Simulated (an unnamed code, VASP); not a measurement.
## SiC4 in VASP and in the unnamed code

```
Si C
1.0
    -3.54574    0.00000   -0.00794
    -0.01275    0.00614   -5.56924
    -0.00002   -7.08720    0.00796
Si C
2 8
Direct
  0.99835 0.36459 0.00043
  0.99803 0.36456 0.50050
  0.00046 0.04614 0.85170
  0.00048 0.04613 0.35173
  0.29641 0.04708 0.99988
  0.29645 0.04700 0.49989
  0.00045 0.04612 0.64804
  0.00045 0.04620 0.14807
  0.70453 0.04709 0.99989
  0.70438 0.04709 0.49988
```

Change from the starting cell: cell x2, atoms moved at random (sigma 0.1 Å) and cell strained at random (1.5 %), then relaxed without symmetry.

Alike in both runs: functional PBE; k mesh 6 × 4 × 4; occupations gaussian, width 0.2 eV; no spin polarisation.

The unnamed code relaxed the structure, and its values are those at the end. VASP's run is a single point on that final structure, the one shown.

|  | VASP | unnamed code |
| --- | --- | --- |
| version | VASP 6.6.1 | unnamed code |
| potentials or method | VASP PAW PBE potentials, release 64 (Si, C) | scalar-relativistic, plane waves, PAW |
| plane-wave cutoff (eV) | 520 | 420 |
| valence electrons in the cell | 40 | 40 |

```csv
,VASP,unnamed code,unnamed code less VASP
gap on the k mesh at the Fermi level (eV),none,none,-
pressure (GPa),0.1,-0.1,-0.16
rms of the force components (eV/Å),0.028,0.007,-0.0210
```

A gap of «none» marks a metal or a gap that the smearing closes. With one functional, cell and mesh, what is left measures potentials, basis and numerics.

Cost of the runs:

- unnamed code: 283 s of wall time on 1 thread of an Arm Neoverse V1, started by `dft run input.yaml --threads 1 --pin off --max-ram 2560MiB --backend cpu --events-out ev --progress --plain --runs-dir out`.

Each time is that of a single run on a shared host, so it is rough. The unnamed code's time covers its whole relaxation, of 11 steps. The unnamed code was a development build. These times show the scale of the cost.
